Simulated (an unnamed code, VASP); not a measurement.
LuIO in VASP and in the unnamed code

```
Lu O I
1.0
     4.04086    0.00000    0.00000
     0.00000    3.84844    0.00000
     0.00000    0.00000   35.90450
Lu O I
2 2 2
Direct
  0.00000 0.50000 0.50345
  0.50000 0.00000 0.44351
  0.00000 0.00000 0.47348
  0.50000 0.50000 0.47348
  0.50000 0.00000 0.55628
  0.00000 0.50000 0.39068
```

Change from the starting cell: strain along x +0.050, atoms relaxed.

Alike in both runs: task relaxation of the atoms; functional PBE; dispersion D3(BJ); k mesh 6 × 6 × 1; occupations gaussian, width 0.02 eV; no spin polarisation.

|  | VASP | unnamed code |
| --- | --- | --- |
| version | VASP 6.6.1 | unnamed code |
| potentials or method | VASP PAW PBE potentials, release 64 (Lu, O, I), cutoff 520 eV | scalar-relativistic, plane waves, PAW |
| valence electrons in the cell | 76 | 96 |

```csv
,VASP,unnamed code,unnamed code less VASP
"gap on the k mesh at the Fermi level, each at its own relaxed structure (eV)",3.15,3.15,0.000
```

VASP's potentials hold 76 valence electrons a cell and the unnamed code's 96, so a difference there can come from the potentials and not from the codes. The unnamed code's warnings: stress scf threshold loose, xc potential rough in thin density.

Neither program's run includes spin-orbit coupling.

Cost of the runs:

|  | VASP | unnamed code |
| --- | --- | --- |
| wall time | not given | 67 s |
| run on | 1 MPI rank | 4 threads |
| processor | AMD EPYC 7R13 (Zen 3) | Arm Neoverse V1 |
| GPUs | 1 NVIDIA H100 GPU | none |
| launch command | `mpirun -np 1 vasp_std > vasp.out` | `dft run input.yaml --threads 4 --pin off --max-ram 10240MiB --backend cpu --events-out ev --progress --plain --runs-dir out` |

Each run was timed once on a host shared with other jobs, which can slow it. The unnamed code's time covers its whole relaxation, of 4 steps. The unnamed code was a development build. These times show the scale of the cost.
